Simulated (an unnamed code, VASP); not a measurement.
Ni3Ge: VASP beside the unnamed code

```
Ni Ge
1.0
     7.06067    0.00000    0.00000
     0.00000    3.53033    0.00000
     0.00000    0.00000    3.53033
Ni Ge
6 2
Direct
  0.25000 0.00000 0.50000
  0.00000 0.50000 0.50000
  0.25000 0.50000 0.00000
  0.75000 0.00000 0.50000
  0.50000 0.50000 0.50000
  0.75000 0.50000 0.00000
  0.00000 0.00000 0.00000
  0.50000 0.00000 0.00000
```

Alike in both runs: task single point; functional LDA; k mesh 2 × 5 × 5; occupations methfessel-paxton of order 1, width 0.1 eV; collinear spin.

|  | VASP | unnamed code |
| --- | --- | --- |
| version | VASP 6.6.1 | unnamed code |
| potentials or method | VASP PAW LDA potentials, release 64 (Ni, Ge_d), cutoff 600 eV | plane waves, PAW |
| valence electrons in the cell | 88 | 136 |

|  | VASP | unnamed code | unnamed code less VASP |
| --- | --- | --- | --- |
| gap on the k mesh at the Fermi level (eV) | none | none | - |
| net moment per atom (μB) | 0.00 | 0.00 | 0.000 |

LDA's correlation is that of Perdew and Zunger in VASP and of Perdew and Wang (1992) in the unnamed code. A gap of «none» marks a metal or a gap that the smearing closes. VASP's potentials hold 88 valence electrons a cell and the unnamed code's 136, so a difference there can come from the potentials and not from the codes. The unnamed code's warnings: seeded moment not kept, stability check not made.

The k mesh is coarse, so the values compare programs but aren't converged.
